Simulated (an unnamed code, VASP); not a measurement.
## One calculation of C, two programs

```xyz
4
Lattice="2.5598 0.0000 0.0000 -1.2799 2.2169 0.0000 0.0000 0.0000 7.1387" Properties=species:S:1:pos:R:3 pbc="T T T"
C     0.0000    0.0000   -0.1051
C     0.0000    0.0000    3.4642
C     0.0000    1.4779    0.1408
C     1.2799    0.7390    3.7102
```

Alike in both runs: task single point; functional PBE; k mesh 21 × 21 × 6; occupations gaussian, width 0.1 eV; no spin polarisation.

|  | VASP | unnamed code |
| --- | --- | --- |
| version | VASP 6.6.1 | unnamed code |
| potentials or method | VASP PAW PBE potentials, release 64 (C) | scalar-relativistic, plane waves, PAW |
| plane-wave cutoff (eV) | 520 | 420 |
| valence electrons in the cell | 16 | 16 |

VASP gave:

```
gap on the k mesh at the Fermi level (eV)                     : none
pressure (GPa)                                                : -24.9
traceless stress, the component that is largest in VASP (GPa) : 18.59
rms of the force components (eV/Å)                            : 2.337
```

Problem. What did the unnamed code give for the same quantities?

Solution. gap on the k mesh at the Fermi level (eV): none; pressure (GPa): -25.2; traceless stress, the component that is largest in VASP (GPa): 18.93; rms of the force components (eV/Å): 2.346.

Atom by atom the forces differ by 0.008 eV/Å (rms over components). A gap of «none» marks a metal or a gap that the smearing closes. The functional is the same, so the differences come from potentials, cutoffs and numerics.

Run times:

|  | VASP | unnamed code |
| --- | --- | --- |
| wall time | not given | 8.8 s |
| run on | 1 core | 1 thread |
| processor | Intel Xeon 8259CL | not recorded |
| launch command | `mpirun -np 1 vasp_std > vasp.out` | `dft run input.yaml --threads 1 --pin off --max-ram 1331MiB --backend cpu --events-out ev --progress --plain --runs-dir out` |

Each time is that of a single run on a host shared with other jobs, which can slow it. A run may also have computed things that aren't shown. The unnamed code was a development build.
